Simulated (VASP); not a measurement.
Write the native input for VASP 6.6.1 that does the following.

```yaml
Task: single point
Functional: PBEsol
Dispersion: D3(BJ)
Potentials_or_basis: VASP PAW PBE potentials, release 64 (Ga_d, Sb)
Cutoff: 500 eV
k_mesh: 4 × 4 × 4
Occupations: gaussian, width 0.1 eV
Spin: no spin polarisation
Dipole_correction: no
Further_INCAR_settings: ALGO = Normal; EDIFF = 1e-06; NBANDS = 22
```

The structure of GaSb3 lies in POSCAR:

```
GaSb3
1.0
    0.0000000000      3.7305950000      3.7305950000
    3.7305950000      0.0000000000      3.7305950000
    3.7305950000      3.7305950000      0.0000000000
Ga Sb
1 3
Direct
    0.0000000000      0.0000000000      0.0000000000
    0.2500000000      0.2500000000      0.2500000000
    0.7500000000      0.7500000000      0.7500000000
    0.5000000000      0.5000000000      0.5000000000
```

One way to write it, as run:

INCAR

```
PREC     = Accurate       # precision mode
ENCUT    = 500            # plane-wave cutoff, eV
EDIFF    = 1E-6           # SCF threshold, eV
ISMEAR   = 0              # smearing method
SIGMA    = 0.1            # smearing width, eV
LREAL    = False          # projectors in reciprocal space
LASPH    = True           # aspherical terms in the spheres
NELM     = 120            # most SCF steps
ALGO     = Normal         # electronic algorithm
ISIF     = 2              # what is computed and relaxed
LWAVE    = False          # write WAVECAR
LCHARG   = True           # write CHGCAR
GGA      = PS             # functional
IVDW     = 12             # dispersion correction
LELF     = True           # ELF
LVHAR    = True         
NBANDS   = 22             # bands
GGA_COMPAT= False
```

KPOINTS

```
Automatic mesh
0
Gamma
  4 4 4
```

Potentials or basis: VASP PAW PBE potentials, release 64 (Ga_d, Sb).

Run with:

```bash
$ cat potpaw_PBE.64/Ga_d/POTCAR potpaw_PBE.64/Sb/POTCAR > POTCAR
$ mpirun -np 1 vasp_std > vasp.out
```

Results of the run:

The pressure is -8.1 GPa and the band gap on the k mesh is zero (bands 14 and 15 overlap by 3.80 eV). The dispersion energy per atom is -0.435 eV.

Caveat: the k points lie up to 0.36 Å⁻¹ apart, too coarse for converged energies and pressures of a metal; the PAW data sets were made with another functional, which shifts forces and pressure a little; spin-orbit coupling is left out, which moves the levels of the heavy elements.

It took 16 s on 1 thread of Intel Xeon 8481C, with other jobs on the host, peak memory 0.25 GiB.
